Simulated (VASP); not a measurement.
Crystal: SrPrI.

```
CELL_PARAMETERS angstrom
4.52900 0.00000 0.00000
0.00000 4.52900 0.00000
0.00000 0.00000 5.93484
ATOMIC_POSITIONS crystal
Sr 0.50000 0.50000 0.00000
Pr 0.50000 0.50000 0.50000
I 0.00000 0.00000 0.00000
```

The cell was generated, and may not be a known phase.

* Program: VASP 6.6.1
* Task: relaxation of cell and atoms
* Functional: PBE
* Potentials or basis: VASP PAW PBE potentials, release 64 (Sr_sv, Pr_3, I), 4f in core
* Cutoff: 500 eV
* k mesh: 4 × 4 × 4
* Occupations: gaussian, width 0.1 eV
* Spin: no spin polarisation

At the start: pressure 2.8 GPa; volume 40.58 Å³/atom.

Problem. How do energy, volume and symmetry change on relaxing?

Solution. Over 7 steps the energy falls by 321.5 meV/atom and the volume is 52.67 Å³/atom (+29.8 %); space group P4/mmm (No. 123, to 0.1 Å) before and after.

The path:
```
step  energy change (eV)  largest force (eV/Å)  pressure (GPa)  volume (Å³)
   1              0.0000                0.0000            2.77       121.73
   2             -0.6841                0.0000            1.77       133.84
   3             -0.9190                0.0000            1.09       145.14
   4             -0.9453                0.0000            0.83       150.04
   5             -0.9459                0.0000            0.78       151.20
   6             -0.9641                0.0000           -0.11       158.99
   7             -0.9644                0.0000           -0.02       158.01
```

Final structure:
```
Sr Pr I
1.0
     4.50082    0.00000    0.00000
     0.00000    4.50082    0.00000
     0.00000    0.00000    7.80020
Sr Pr I
1 1 1
Cartesian
  2.2504 2.2504 0.0000
  2.2504 2.2504 3.9001
  0.0000 0.0000 0.0000
```

Caveat: the volume moved by over 15 % at a fixed basis, so the end points are rough; the run has no spin polarisation.

The PBE cell relaxation behind this (3 atoms in its input) needed 5.8 min of wall time on one MPI rank of Intel Xeon Platinum 8488C (Sapphire Rapids). The command was `mpirun -np 1 vasp_std > vasp.out`. The host was shared with other jobs.
